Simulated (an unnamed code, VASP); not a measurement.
**One calculation of TiAl30, two programs**

```
Al Ti
1.0
     8.10000    0.00000    0.00000
     0.00000    8.10000    0.00000
     0.00000    0.00000    8.10000
Al Ti
30 1
Direct
  0.49906 0.99962 0.99786
  0.75069 0.25295 0.99936
  0.74786 0.99949 0.25010
  0.99608 0.99942 0.99583
  0.24699 0.25376 0.99750
  0.50072 0.49986 0.00032
  0.75071 0.74668 0.99951
  0.49919 0.25068 0.24947
  0.74763 0.49975 0.24781
  0.75214 0.25495 0.50565
  0.75280 0.99942 0.75239
  0.00009 0.49984 0.00024
  0.24724 0.74571 0.99741
  0.99746 0.25377 0.24711
  0.24933 0.49960 0.24936
  0.49896 0.74873 0.24939
  0.99814 0.99976 0.49875
  0.24939 0.25095 0.49897
  0.50121 0.49967 0.50124
  0.75202 0.74490 0.50517
  0.25034 0.99973 0.74765
  0.50541 0.25481 0.75202
  0.75357 0.49995 0.75368
  0.99765 0.74562 0.24696
  0.00030 0.49987 0.50092
  0.24945 0.74880 0.49890
  0.99964 0.25310 0.75076
  0.24794 0.49977 0.74761
  0.50522 0.74505 0.75193
  0.99960 0.74666 0.75051
  0.24174 0.99970 0.24142
```

Alike in both runs: functional r2SCAN; k mesh 2 × 2 × 2; occupations gaussian, width 0.15 eV; no spin polarisation.

The unnamed code relaxed the structure, and its values are those at the end. VASP's run is a single point on that final structure, the one shown.

|  | VASP | unnamed code |
| --- | --- | --- |
| version | VASP 6.6.1 | unnamed code |
| potentials or method | VASP PAW PBE potentials, release 64 (Al, Ti_sv) | scalar-relativistic, plane waves, PAW |
| plane-wave cutoff (eV) | 520 | 500 |
| valence electrons in the cell | 102 | 102 |

|  | VASP | unnamed code | unnamed code less VASP |
| --- | --- | --- | --- |
| rms of the force components (eV/Å) | 0.006 | 0.005 | -0.0008 |

VASP's potentials were made for PBE, not for r2SCAN. The functional is the same, so the differences come from potentials, cutoffs and numerics.

The k mesh is coarse, so the values compare programs but aren't converged.

How long it took:

|  | unnamed code | VASP |
| --- | --- | --- |
| wall time | 82 s | not given |
| run on | 4 threads | 1 core |
| processor | Arm Neoverse V2 | Intel Xeon 8481C |
| launch command | `dft run input.yaml --threads 4 --pin off --max-ram 10240MiB --backend cpu --events-out ev --progress --plain --runs-dir out` | `mpirun -np 1 vasp_std > vasp.out` |

Each time is that of a single run on a shared host, so it is rough. The unnamed code's time covers its whole relaxation, of 4 steps. The unnamed code was a development build.
